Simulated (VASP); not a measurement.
# Ag (R-3m) in VASP: further runs, part 2 of 2

VASP 6.6.1. The steps go on from the part before.

## 3. Electric field gradients, LDA (equal xy, yz and zx shear strains of +1 %)

The input, INCAR:

```
SYSTEM = Ag
PREC = Accurate
ENCUT = 520
EDIFF = 1E-8
ISMEAR = -1
SIGMA = 0.05
LREAL = .FALSE.
LASPH = .TRUE.
NELM = 80
ALGO = Normal
ISIF = 2
LWAVE = .FALSE.
LCHARG = .FALSE.
GGA = CA
LEFG = .TRUE.
NBANDS = 12
```

The input, KPOINTS:

```
Automatic mesh
0
G
  15 15 15
  0 0 0
```

The input, POSCAR:

```
Ag
1.0
    0.0204310000      2.0533155000      2.0533155000
    2.0533155000      0.0204310000      2.0533155000
    2.0533155000      2.0533155000      0.0204310000
Ag
1
Direct
    0.0000000000      0.0000000000      0.0000000000
```

Potentials or basis: VASP PAW LDA potentials, release 64 (Ag).

The run is started by

```bash
$ cat potpaw_LDA.64/Ag/POTCAR > POTCAR
$ mpirun -np 1 vasp_std > vasp.out
```

OUTCAR:

```text
SYSTEM = Ag
   PREC = Accurate
   ENCUT = 520
   EDIFF = 1E-8
   ISMEAR = -1
   LREAL = .FALSE.
   LASPH = .TRUE.
   NELM = 80
   ISIF = 2
   GGA = CA

 ion  position               nearest neighbor table
   1  0.000  0.000  0.000-

  LATTYP: Found a trigonal (rhomboedric) cell.
 ALAT       =     2.9038985022
 COS(alpha) =     0.5099250056

  Lattice vectors:

 A1 = (   0.0204310000,   2.0533155000,   2.0533155000)
 A2 = (   2.0533155000,   0.0204310000,   2.0533155000)
 A3 = (   2.0533155000,   2.0533155000,   0.0204310000)

Analysis of symmetry for initial positions (statically):
=====================================================================
 Subroutine PRICEL returns:
 Original cell was already a primitive cell.

 Routine SETGRP: Setting up the symmetry group for a
 trigonal (rhombohedral) supercell.

 Subroutine GETGRP returns: Found 12 space group operations
[... 541 lines left out ...]

 VOLUME and BASIS-vectors are now :
 -----------------------------------------------------------------------------
  energy-cutoff  :      520.00
  volume of cell :       17.06
      direct lattice vectors                 reciprocal lattice vectors
     0.020431000  2.053315500  2.053315500    -0.247173535  0.244738327  0.244738327
     2.053315500  0.020431000  2.053315500     0.244738327 -0.247173535  0.244738327
     2.053315500  2.053315500  0.020431000     0.244738327  0.244738327 -0.247173535

 POSITION                                       TOTAL-FORCE (eV/Angst)
 -----------------------------------------------------------------------------------
      0.00000      0.00000      0.00000         0.000000     -0.000000      0.000000
 -----------------------------------------------------------------------------------
    total drift:                               -0.000000     -0.000000     -0.000000

  FREE ENERGIE OF THE ION-ELECTRON SYSTEM (eV)
  ---------------------------------------------------
  free  energy   TOTEN  =        -3.7557505788 eV

  energy  without entropy=       -3.7526588279  energy(sigma->0) =       -3.75420470

 Electric field gradients (V/A^2)
---------------------------------------------------------------------
 ion       V_xx      V_yy      V_zz      V_xy      V_xz      V_yz
---------------------------------------------------------------------
   1      -0.000    -0.000     0.000     0.160     0.160     0.160
---------------------------------------------------------------------

 Electric field gradients after diagonalization (V/A^2)
 (convention: |V_zz| > |V_xx| > |V_yy|)
----------------------------------------------------------------------
 ion       V_xx      V_yy      V_zz     asymmetry (V_yy - V_xx)/ V_zz
----------------------------------------------------------------------
   1      -0.160    -0.160     0.320       0.000
----------------------------------------------------------------------

           NMR quadrupolar parameters

 Cq : quadrupolar parameter    Cq=e*Q*V_zz/h
 eta: asymmetry parameters     (V_yy - V_xx)/ V_zz
 Q  : nuclear electric quadrupole moment in mb (millibarn)
----------------------------------------------------------------------
 ion       Cq(MHz)       eta       Q (mb)
----------------------------------------------------------------------
   1       0.001       0.000       1.000
----------------------------------------------------------------------
```

OSZICAR:

```text
N       E                     dE             d eps       ncg     rms          rms(c)
DAV:   1     0.514910872969E+02    0.51491E+02   -0.54772E+03  8320   0.829E+02
DAV:   2    -0.323790734947E+01   -0.54729E+02   -0.51723E+02  9612   0.195E+02
DAV:   3    -0.406995983119E+01   -0.83205E+00   -0.83150E+00  9772   0.254E+01
DAV:   4    -0.407257133415E+01   -0.26115E-02   -0.26114E-02  9560   0.148E+00
DAV:   5    -0.407259241959E+01   -0.21085E-04   -0.21086E-04  9756   0.119E-01    0.547E+00
DAV:   6    -0.377047260633E+01    0.30212E+00   -0.12496E+00  8928   0.983E+00    0.345E+00
DAV:   7    -0.376025498549E+01    0.10218E-01   -0.74074E-03  9544   0.832E-01    0.194E+00
DAV:   8    -0.375574018578E+01    0.45148E-02   -0.86041E-04  9564   0.226E-01    0.695E-02
DAV:   9    -0.375575133710E+01   -0.11151E-04   -0.72081E-06  9704   0.176E-02    0.147E-02
DAV:  10    -0.375575059745E+01    0.73965E-06   -0.17247E-06  9784   0.102E-02    0.231E-03
DAV:  11    -0.375575057852E+01    0.18932E-07   -0.34907E-08  9360   0.138E-03    0.576E-04
DAV:  12    -0.375575057879E+01   -0.27262E-09   -0.10454E-09  5852   0.304E-04
   1 F= -.37557506E+01 E0= -.37542047E+01  d E =-.309175E-02
```

stdout:

```text
POSCAR found type information on POSCAR Ag
 POSCAR found :  1 types and       1 ions
 scaLAPACK will be used
 LDA part: xc-table for (Slater(with rela. corr.)+CA(PZ))
 , standard interpolation
 POSCAR, INCAR and KPOINTS ok, starting setup
 FFT: planning ... GRIDC
 FFT: planning ... GRID_SOFT
 FFT: planning ... GRID
 WAVECAR not read
 entering main loop
ion   1
```

It took 52 s on 1 thread of Intel Xeon Platinum 8259CL at 2.50GHz (Skylake/Cascade Lake), shared host; peak memory 0.18 GiB.

Results:

| Quantity | Value |
| --- | --- |
| Free energy | -3.7558 eV |
| Pressure | -7.3 GPa |
| Band gap on the k mesh | zero (an odd number of electrons rules out a gap without spin polarisation) |
| Largest electric field gradient by atom | Ag +0.3 V/Å² |

Levels at points of the mesh, in eV from the Fermi level:
```
           k point  band 2  band 3  band 4  band 5  band 6  band 7  band 8  band 9  band 10  band 11
(0.00, 0.00, 0.00)   -4.96   -4.87   -4.87   -3.84   -3.84   15.89   19.07   19.57    19.57    24.37
```

Electric field gradients, principal values (V/Å²):
```
atom   least  middle  greatest (by size)
1 Ag  -0.160  -0.160               0.320
```

Caveat: the cell differs from its parent crystal (equal xy, yz and zx shear strains of +1 %); the cell stands under tension; without QUAD_EFG the Cq values of the log hold for a quadrupole moment of 1 mb, not for the nuclei.
